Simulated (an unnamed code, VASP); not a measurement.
Sb: VASP beside the unnamed code

```
Sb
1.0
    -1.86451    2.11468    2.14329
     1.86451   -2.11468    2.14329
     1.86451    2.11468   -2.14329
Sb
1
Cartesian
  0.0000 0.0000 0.0000
```

Alike in both runs: task relaxation of cell and atoms; functional PBE; k mesh 6 × 6 × 6; occupations gaussian, width 0.1 eV; no spin polarisation.

|  | VASP | unnamed code |
| --- | --- | --- |
| version | VASP 6.6.1 | unnamed code |
| potentials or method | VASP PAW PBE potentials, release 64 (Sb), cutoff 600 eV | scalar-relativistic, plane waves, PAW |
| valence electrons in the cell | 5 | 15 |

|  | VASP | unnamed code | unnamed code less VASP |
| --- | --- | --- | --- |
| gap on the k mesh at the Fermi level, each at its own relaxed structure (eV) | none | none | - |
| relaxed volume (Å³/atom) | 27.43 | 27.48 | +0.051 |
| relaxed length of the cell vector where the two differ most in proportion (Å) | 3.314 | 3.315 | +0.0014 |

A gap of «none» marks a metal or a gap that the smearing closes. VASP's potentials hold 5 valence electrons a cell and the unnamed code's 15, so a difference there can come from the potentials and not from the codes.

The k mesh is coarse, so the values compare programs but aren't converged. Spin-orbit coupling is off throughout. Noted on VASP's run: the volume moved by over 15 %.

How long it took:

- unnamed code: 13 s of wall time on 1 thread of an Intel Xeon at 2.5 GHz (Skylake/Cascade Lake), started by `dft run input.yaml --threads 1 --pin off --max-ram 2560MiB --backend cpu --events-out ev --progress --plain --runs-dir out`.

Each time is that of a single run on a shared host, so it is rough. The unnamed code's time covers its whole relaxation, of 5 steps. The unnamed code was a development build. These times show the scale of the cost.
